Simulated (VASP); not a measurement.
# GaN (P3m1) in VASP: single point with PBE

Aim: the single point of GaN with PBE.

Program: VASP 6.6.1. These are calculated values, not measurements. Logs are shortened: lines on timing, memory, paths and dates and some standing lists are left out, and cuts for length are marked.

### 1 The cell of the first run

The structure is trigonal, space group P3m1 (No. 156). Conventional cell: a = 3.018 Å, b = 3.018 Å, c = 15.286 Å, α = 90.00°, β = 90.00°, γ = 120.00°. Within 2.8 Å of Ga (site symmetry 3m) lie 6 N at 2.13 Å. Ga (site symmetry 3m) has 6 N at 2.13 Å within 2.8 Å. Within 2.8 Å of Ga (site symmetry 3m) lie 6 N at 2.13 Å. Ga (site symmetry 3m) has 6 N at 2.13 Å within 2.8 Å. Within 2.8 Å of Ga (site symmetry 3m) lie 6 N at 2.13 Å. Ga (site symmetry 3m) has 6 N at 2.13 to 2.46 Å within 2.8 Å. Within 2.8 Å of N (site symmetry 3m) lie 6 Ga at 2.13 Å. N (site symmetry 3m) has 6 Ga at 2.13 Å within 2.8 Å.

### 2 Single point, PBE (the distance across one plane changed)

The input, INCAR:

```
PREC = Accurate
ENCUT = 520
EDIFF = 1E-7
ISMEAR = 0
SIGMA = 0.05
LREAL = False
LASPH = True
NELM = 60
ALGO = Normal
ISIF = 2
LWAVE = False
LCHARG = False
GGA = PE
NBANDS = 66
```

The input, KPOINTS:

```
regular mesh
0
Gamma
  13 13 3
```

The input, POSCAR:

```
GaN
1.0
    2.1341311777     -2.1341311777      0.0000000000
    2.1341311777      0.0000000000     -2.1341311777
    8.8251998452      8.8251998452      8.8251998452
Ga N
6 6
Direct
    1.0000000000      0.0000000000      0.3627336290
    0.3333333333      0.3333333333      0.2015186828
    0.6666666667      0.6666666667      0.5239485752
    1.0000000000      1.0000000000      0.8463784677
    0.3333333333      0.3333333333      0.6851635214
    0.6666666667      0.6666666667      0.0403037366
    0.6666666667      0.6666666667      0.2821261559
    0.0000000000      0.0000000000      0.1209112097
    0.3333333333      0.3333333333      0.4433411021
    0.6666666667      0.6666666667      0.7657709946
    1.0000000000      1.0000000000      0.6045560483
    0.3333333333      0.3333333333      0.9269859408
```

Potentials or basis: VASP PAW PBE potentials, release 64 (Ga_d, N).

The run is started by

```bash
$ cat potpaw_PBE.64/Ga_d/POTCAR potpaw_PBE.64/N/POTCAR > POTCAR
$ mpirun -np 1 vasp_std > vasp.out
```

OUTCAR:

```text
PREC = Accurate
   ENCUT = 520
   EDIFF = 1E-7
   ISMEAR = 0
   LREAL = False
   LASPH = True
   NELM = 60
   ISIF = 2
   GGA = PE

 ion  position               nearest neighbor table
   1  0.000  0.000  0.363-   7 2.13   9 2.13   7 2.13   7 2.13   9 2.13   9 2.13
   2  0.333  0.333  0.202-   8 2.13   7 2.13   7 2.13   8 2.13   8 2.13   7 2.13
   3  0.667  0.667  0.524-  11 2.13   9 2.13   9 2.13  11 2.13  11 2.13   9 2.13
   4  0.000  0.000  0.846-  10 2.13  12 2.13  10 2.13  10 2.13  12 2.13  12 2.13
   5  0.333  0.333  0.685-  11 2.13  11 2.13  11 2.13  10 2.13  10 2.13  10 2.13
   6  0.667  0.667  0.040-   8 2.13   8 2.13   8 2.13
   7  0.667  0.667  0.282-   1 2.13   2 2.13   2 2.13   1 2.13   1 2.13   2 2.13
   8  0.000  0.000  0.121-   6 2.13   2 2.13   6 2.13   6 2.13   2 2.13   2 2.13
   9  0.333  0.333  0.443-   1 2.13   3 2.13   3 2.13   1 2.13   1 2.13   3 2.13
  10  0.667  0.667  0.766-   4 2.13   4 2.13   4 2.13   5 2.13   5 2.13   5 2.13
  11  0.000  0.000  0.605-   3 2.13   5 2.13   3 2.13   3 2.13   5 2.13   5 2.13
  12  0.333  0.333  0.927-   4 2.13   4 2.13   4 2.13

  LATTYP: Found a hexagonal cell.
 ALAT       =     3.0181172554
 C/A-ratio  =     5.0646456799

  Lattice vectors:

 A1 = (  -2.1341311777,   0.0000000000,   2.1341311777)
 A2 = (   2.1341311777,  -2.1341311777,   0.0000000000)
 A3 = (   8.8251998452,   8.8251998452,   8.8251998452)

Analysis of symmetry for initial positions (statically):
=====================================================================
 Subroutine PRICEL returns:
 Original cell was already a primitive cell.

 Routine SETGRP: Setting up the symmetry group for a
 hexagonal supercell.

 Subroutine GETGRP returns: Found  6 space group operations
 (whereof  6 operations were pure point group operations)
 out of a pool of 24 trial point group operations.

The static configuration has the point symmetry C_3v.

Analysis of symmetry for dynamics (positions and initial velocities):
=====================================================================
 Subroutine PRICEL returns:
 Original cell was already a primitive cell.

 Routine SETGRP: Setting up the symmetry group for a
 hexagonal supercell.

 Subroutine GETGRP returns: Found  6 space group operations
 (whereof  6 operations were pure point group operations)
 out of a pool of 24 trial point group operations.

The dynamic configuration has the point symmetry C_3v.

 Subroutine INISYM returns: Found  6 space group operations
 (whereof  6 operations are pure point group operations),
 and found     1 'primitive' translations

----------------------------------------------------------------------------------------

                                     Primitive cell

  volume of cell :     120.5835

  direct lattice vectors                    reciprocal lattice vectors
     2.134131178 -2.134131178  0.000000000     0.156191586 -0.312383172  0.156191586
     2.134131178  0.000000000 -2.134131178     0.156191586  0.156191586 -0.312383172
     8.825199845  8.825199845  8.825199845     0.037770627  0.037770627  0.037770627

  length of vectors
     3.018117255  3.018117255 15.285694519     0.382589688  0.382589688  0.065420645

  position of ions in fractional coordinates (direct lattice)
     0.000000000  0.000000000  0.362733629
     0.333333333  0.333333333  0.201518683
     0.666666667  0.666666667  0.523948575
     0.000000000  0.000000000  0.846378468
     0.333333333  0.333333333  0.685163521
     0.666666667  0.666666667  0.040303737
     0.666666667  0.666666667  0.282126156
     0.000000000  0.000000000  0.120911210
     0.333333333  0.333333333  0.443341102
     0.666666667  0.666666667  0.765770995
     0.000000000  0.000000000  0.604556048
     0.333333333  0.333333333  0.926985941

  ion indices of the primitive-cell ions
   primitive index   ion index
                 1           1
                 2           2
                 3           3
                 4           4
                 5           5
                 6           6
                 7           7
                 8           8
                 9           9
                10          10
                11          11
                12          12

----------------------------------------------------------------------------------------

 KPOINTS: regular mesh

Automatic generation of k-mesh.
 Grid dimensions read from file:
 generate k-points for:   13   13    3

 Generating k-lattice:

  Cartesian coordinates                     Fractional coordinates (reciprocal lattice)
     0.012014737 -0.024029475  0.012014737     0.076923077  0.000000000  0.000000000
     0.012014737  0.012014737 -0.024029475     0.000000000  0.076923077  0.000000000
     0.012590209  0.012590209  0.012590209     0.000000000  0.000000000  0.333333333

  Length of vectors
     0.029429976  0.029429976  0.021806882

  Shift w.r.t. Gamma in fractional coordinates (k-lattice)
     0.000000000  0.000000000  0.000000000

 Subroutine IBZKPT returns following result:
 ===========================================

 Found     56 irreducible k-points:

 Following reciprocal coordinates:
            Coordinates               Weight
  0.000000  0.000000  0.000000      1.000000
  0.076923  0.000000  0.000000      6.000000
  0.153846  0.000000  0.000000      6.000000
  0.230769  0.000000  0.000000      6.000000
  0.307692  0.000000  0.000000      6.000000
  0.384615  0.000000  0.000000      6.000000
[... 16 lines left out ...]
  0.076923  0.000000  0.333333      6.000000
  0.076923  0.076923  0.333333      6.000000
 [... further k-points ...]
   k-points           NKPTS =     56   k-points in BZ     NKDIM =     56   number of bands    NBANDS=     66
   number of dos      NEDOS =    301   number of ions     NIONS =     12
   total plane-waves  NPLWV =  69120
   dimension x,y,z NGX =    24 NGY =   24 NGZ =  120
   dimension x,y,z NGXF=    48 NGYF=   48 NGZF=  240
   ions per type =               6   6
   NGX,Y,Z   is equivalent  to a cutoff of  13.22, 13.22, 13.05 a.u.
   NGXF,Y,Z  is equivalent  to a cutoff of  26.44, 26.44, 26.10 a.u.
 SYSTEM =  unknown system
   PREC   = accura    normal or accurate (medium, high low for compatibility)
   ISTART =      0    job   : 0-new  1-cont  2-samecut
   ICHARG =      2    charge: 1-file 2-atom 10-const
   ISPIN  =      1    spin polarized calculation?
   LNONCOLLINEAR =      F non collinear calculations
   LSORBIT =      F    spin-orbit coupling
   LASPH  =      T    aspherical Exc in radial PAW
   ENCUT  =  520.0 eV  38.22 Ry    6.18 a.u.   5.61  5.61 28.42*2*pi/ulx,y,z
   NELM   =     60;   NELMIN=  2; NELMDL= -5     # of ELM steps
   EDIFF  = 0.1E-06   stopping-criterion for ELM
   LREAL  =      F    real-space projection
   EDIFFG = 0.1E-05   stopping-criterion for IOM
   NSW    =      0    number of steps for IOM
   IBRION =     -1    ionic relax: 0-MD 1-quasi-New 2-CG
   NFREE  =      0    steps in history (QN), initial steepest desc. (CG)
   ISIF   =      2    stress and relaxation
   ISYM   =      2    0-nonsym 1-usesym 2-fastsym
   POTIM  = 0.5000    time-step for ionic-motion
   TEBEG  =    0.0;   TEEND  =   0.0 temperature during run
   PSTRESS=    0.0 pullay stress
   NELECT =     108.0000    total number of electrons
   NUPDOWN=      -1.0000    fix difference up-down
   EMIN   =  10.00;   EMAX   =-10.00  energy-range for DOS
   EFERMI =   0.00;   METHOD = LEGACY
   ISMEAR =     0;   SIGMA  =   0.05  broadening in eV -4-tet -1-fermi 0-gaus
   EFERMI_NEDOS =   21; number of points for ismear=-14 and -15
   IALGO  =     38    algorithm
   IMIX   =      4    mixing-type and parameters
     AMIX     =   0.40;   BMIX     =  1.00
     AMIX_MAG =   1.60;   BMIX_MAG =  1.00
  volume/ion in A,a.u.               =      10.05        67.81
  Fermi-wavevector in a.u.,A,eV,Ry     =   1.578048  2.982077 33.881690  2.490234
  Thomas-Fermi vector in A             =   2.678637
   LORBIT       =      0    0 simple, 1 ext, 2 COOP (PROOUT), +10 PAW based schemes
   GGA     = PE    functional components
   LHFCALC =     F    Hartree Fock is set to
   AEXX    =    0.0000 exact exchange contribution
   IVDW    =     0    specifies the selected vdW correction
   LEPSILON=     F    determine dielectric tensor
   LRPA    =     F    only Hartree local field effects (RPA)
 non-spin polarized calculation
 Gauss-broadening in eV      SIGMA  =   0.05
  energy-cutoff  :      520.00
  volume of cell :      120.58
 maximum number of plane-waves:      3285
   NGX = 11   NGY = 11   NGZ = 57

 number of electron     107.9999980 magnetization

 Free energy of the ion-electron system (eV)
  ---------------------------------------------------
  ext. energy  EPLUGINS =         0.00000000
  ---------------------------------------------------
  free energy    TOTEN  =       -66.21743687 eV

  energy without entropy =      -66.21565990  energy(sigma->0) =      -66.21654838

 E-fermi :   7.9286     XC(G=0): -12.7180

 val. band max:        7.8860946614   @ k =  -0.4615   0.0769   0.3333
 cond. band min:       7.9304227325   @ k =   0.1538   0.0000   0.0000
 fundamental gap:      0.0443280711
 Fermi energy:         7.9285877296

 k-point     1 :       0.0000    0.0000    0.0000
  band No.  band energies     occupation
      1     -10.0619      2.00000
      2      -9.4602      2.00000
      3      -8.9845      2.00000
      4      -8.1646      2.00000
      5      -7.5919      2.00000
      6      -7.4670      2.00000
[... 58 lines left out ...]
     65      16.3433      0.00000
     66      16.9119      0.00000

 k-point     2 :       0.0769    0.0000    0.0000
  band No.  band energies     occupation
      1      -9.9699      2.00000
      2      -9.3761      2.00000
      3      -8.9147      2.00000
      4      -8.1772      2.00000
      5      -7.6441      2.00000
      6      -7.4558      2.00000
[... 58 lines left out ...]
     65      16.3880      0.00000
     66      17.0273      0.00000

 k-point     3 :       0.1538    0.0000    0.0000
  band No.  band energies     occupation
      1      -9.7062      2.00000
      2      -9.1413      2.00000
      3      -8.7310      2.00000
      4      -8.2034      2.00000
      5      -7.7461      2.00000
      6      -7.4472      2.00000
[... 1438 lines left out ...]
     65      16.3373      0.00000
     66      16.7689      0.00000

 k-point    24 :       0.0769    0.0769    0.3333
  band No.  band energies     occupation
      1      -9.9666      2.00000
      2      -9.4039      2.00000
      3      -8.8475      2.00000
      4      -8.2608      2.00000
      5      -7.6264      2.00000
      6      -7.4569      2.00000
[... 58 lines left out ...]
     65      16.4166      0.00000
     66      16.5954      0.00000

 [... further k-points ...]

------------------------ aborting loop because EDIFF is reached ----------------------------------------

  FORCE on cell =-STRESS in cart. coord.  units (eV):
  Direction    XX          YY          ZZ          XY          YZ          ZX
  --------------------------------------------------------------------------------------
  -------------------------------------------------------------------------------------
  Total       -1.3534559     -1.3534559     -1.3534559     -2.6378705     -2.6378705     -2.6378705
  in kB      -17.9831877    -17.9831877    -17.9831877    -35.0490326    -35.0490326    -35.0490326
  external PRESSURE =     -17.9831877 kB  Pullay stress =       0.0000000 kB

 VOLUME and BASIS-vectors are now :
 -----------------------------------------------------------------------------
  energy-cutoff  :      520.00
  volume of cell :      120.58
      direct lattice vectors                 reciprocal lattice vectors
     2.134131178 -2.134131178  0.000000000     0.156191586 -0.312383172  0.156191586
     2.134131178  0.000000000 -2.134131178     0.156191586  0.156191586 -0.312383172
     8.825199845  8.825199845  8.825199845     0.037770627  0.037770627  0.037770627

 POSITION                                       TOTAL-FORCE (eV/Angst)
 -----------------------------------------------------------------------------------
      3.20120      3.20120      3.20120         0.258641      0.258641      0.258641
      3.20120      1.06707      1.06707         0.379016      0.379016      0.379016
      7.46946      3.20120      3.20120         0.179797      0.179797      0.179797
      7.46946      7.46946      7.46946         0.951497      0.951497      0.951497
      7.46946      5.33533      5.33533         0.148888      0.148888      0.148888
      3.20120     -1.06707     -1.06707        -1.507290     -1.507290     -1.507290
      5.33533      1.06707      1.06707        -0.307347     -0.307347     -0.307347
      1.06707      1.06707      1.06707        -0.505375     -0.505375     -0.505375
      5.33533      3.20120      3.20120        -0.206280     -0.206280     -0.206280
      9.60359      5.33533      5.33533        -0.153846     -0.153846     -0.153846
      5.33533      5.33533      5.33533        -0.167078     -0.167078     -0.167078
      9.60359      7.46946      7.46946         0.929376      0.929376      0.929376
 -----------------------------------------------------------------------------------
    total drift:                                0.000173      0.000172      0.000172

  FREE ENERGIE OF THE ION-ELECTRON SYSTEM (eV)
  ---------------------------------------------------
  free  energy   TOTEN  =       -66.2174368698 eV

  energy  without entropy=      -66.2156598999  energy(sigma->0) =      -66.21654838
```

Run time: 21 min. Hardware: 1 thread of Intel Xeon 8259CL, shared host; peak memory 0.46 GiB.

Results:

* Free energy: -66.2174 eV
* Pressure: -1.8 GPa
* Largest force: 2.611 eV/Å
* Band gap on the k mesh: zero (bands 54 and 55 overlap by 0.66 eV)

Forces in eV/Å, atoms in the order of the input:
```
Ga   0.259  0.259  0.259
Ga   0.379  0.379  0.379
Ga   0.180  0.180  0.180
Ga   0.951  0.951  0.951
Ga   0.149  0.149  0.149
Ga  -1.507 -1.507 -1.507
N   -0.307 -0.307 -0.307
N   -0.505 -0.505 -0.505
N   -0.206 -0.206 -0.206
N   -0.154 -0.154 -0.154
N   -0.167 -0.167 -0.167
N    0.929  0.929  0.929
```

Stress tensor (GPa, compression positive):
```
-1.80 -3.50 -3.50
-3.50 -1.80 -3.50
-3.50 -3.50 -1.80
```

Levels at points of the mesh, in eV from the Fermi level:
| k point | band 51 | band 52 | band 53 | band 54 | band 55 | band 56 | band 57 | band 58 |
| --- | --- | --- | --- | --- | --- | --- | --- | --- |
| (0.00, 0.00, 0.00) | -0.77 | -0.77 | 0.16 | 0.16 | 0.45 | 2.50 | 2.83 | 3.59 |

Caveat: the cell differs from its parent crystal (the distance across one plane changed); semilocal functionals underestimate gaps, so a narrow gap can read as zero; forces of over 1 eV/Å act on the atoms, so gaps and moduli don't describe the material at rest.
